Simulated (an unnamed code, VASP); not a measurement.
**PdSeO in VASP and in the unnamed code**

File POSCAR:

```
PdSeO
1.0
    3.4466831458      0.0000000000      0.0000000000
   -1.7233415729      2.9263874148      0.0000000000
    0.0000000000      0.0000000000     29.3526821848
Pd O Se
1 1 1
Direct
    0.0008387207      0.0016774414      0.3115561734
    0.3347625498      0.6695250997      0.3426986104
    0.6643987295      0.3287974590      0.2655930117
```

INCAR.step1

```
  PREC = Accurate
  ENCUT = 520
  ISMEAR = 0
  SIGMA = 0.01
  LREAL = False
  LASPH = True
  NELM = 80
  LDIPOL = True
  IDIPOL = 3
  DIPOL = 0.5 0.5 0.307
  NBANDS = 18
  GGA = PE
  ALGO = Normal
  EDIFF = 1E-4
  LWAVE = True
  LCHARG = False
```

Contents of INCAR.step2:

```
  PREC = Accurate
  ENCUT = 520
  EDIFF = 1E-6
  ISMEAR = 0
  SIGMA = 0.01
  LREAL = False
  LASPH = True
  NELM = 80
  ALGO = Normal
  ISIF = 2
  LWAVE = False
  LCHARG = True
  LDIPOL = True
  IDIPOL = 3
  DIPOL = 0.5 0.5 0.307
  METAGGA = R2SCAN
  LMIXTAU = True
  LELF = True
  LVHAR = True
  LVACPOTAV = True
  NBANDS = 18
  ISTART = 1
```

KPOINTS

```
regular mesh
0
Gamma
  12 12 1
```

Input for the unnamed code:

```yaml
crystal:
  lattice:
    - [3.4466831458, 0.0, 0.0]
    - [-1.7233415729, 2.9263874148, 0.0]
    - [0.0, 0.0, 29.3526821848]
  atoms:
    - { symbol: Pd, position: [0.0008387207, 0.0016774414, 0.3115561734] }
    - { symbol: O, position: [0.3347625498, 0.6695250997, 0.3426986104] }
    - { symbol: Se, position: [0.6643987295, 0.328797459, 0.2655930117] }
  periodic: [true, true, false]
kpoints:
  mp_grid: { grid: [12, 12, 1] }
  band_path:
    path:
      - [0.0, 0.0, 0.0]
      - [0.5, 0.0, 0.0]
      - [0.3333333333, 0.3333333333, 0.0]
      - [-0.140625, 0.286458, 0.0]
    npoints: 1
hamiltonian:
  xc: r2scan
scf:
  occupations: { method: fixed }
  n_extra_bands: 4
output:
  forces: true
  stress: true
  eigenvalues: true
```

Change from the starting cell: uniaxial_x strain +2.0%.

Alike in both runs: task single point; functional r2SCAN; k mesh 12 × 12 × 1; no spin polarisation.

|  | VASP | unnamed code |
| --- | --- | --- |
| version | VASP 6.6.1 | unnamed code |
| potentials or method | VASP PAW PBE potentials, release 64 (Pd, O, Se) | plane waves, PAW |
| plane-wave cutoff (eV) | 520 | 500 |
| occupations | gaussian, width 0.01 eV | fixed |
| valence electrons in the cell | 22 | 40 |

The unnamed code gave:

- gap on the k mesh at the Fermi level (eV): 0.54
- rms of the force components (eV/Å): 0.002

Problem. Which values does VASP return?

Solution. gap on the k mesh at the Fermi level (eV): 0.54; rms of the force components (eV/Å): 0.013.

VASP's potentials were made for PBE, not for r2SCAN. Atom by atom the forces differ by 0.012 eV/Å (rms over components). VASP's potentials hold 22 valence electrons a cell and the unnamed code's 40, so a difference there can come from the potentials and not from the codes.

Cost of the runs:

- unnamed code: 49 s of wall time on 4 threads of an Arm Neoverse N1, started by `dft run input.yaml --threads 4 --pin off --max-ram 5529MiB --backend cpu --events-out ev --progress --plain --runs-dir out`.

Each time is that of a single run on a shared host, so it is rough. A run may also have computed things that aren't shown. The unnamed code was a development build.
